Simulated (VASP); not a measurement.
# CuP: single point with PBE

The system is CuP, a sheet with vacuum.

```
Cu P
1.0
     3.77336    0.00000    0.00000
    -1.88668    3.26782    0.00000
     0.00000    0.00000   23.80000
Cu P
1 1
Direct
  0.00000 0.00000 0.29412
  0.66667 0.33333 0.29412
```

The cell was generated, and may not be a known phase.

| Item | Value |
| --- | --- |
| Program | VASP 6.6.1 |
| Task | single point |
| Functional | PBE |
| Potentials or basis | VASP PAW PBE potentials, release 64 (Cu, P) |
| Cutoff | 520 eV |
| k mesh | 18 × 18 × 1 |
| Occupations | gaussian, width 0.1 eV |
| Spin | no spin polarisation |
| Dipole correction | yes |
| Further INCAR settings | ALGO = Normal; EDIFF = 1e-06; NBANDS = 15; NELMDL = -8 |

The band gap on the k mesh is zero (bands 8 and 9 overlap by 2.22 eV).

Levels at points of the mesh, in eV from the Fermi level:
| k point | band 6 | band 7 | band 8 | band 9 | band 10 | band 11 |
| --- | --- | --- | --- | --- | --- | --- |
| (0.00, 0.00, 0.00) | -2.68 | -1.76 | 2.00 | 2.00 | 4.18 | 5.12 |
| (0.50, 0.00, 0.00) | -2.90 | -2.33 | -0.33 | 0.37 | 4.42 | 5.15 |

Wall time 4.6 min on 1 thread of Intel Xeon 8481C, on a shared host, peak memory 0.46 GiB.
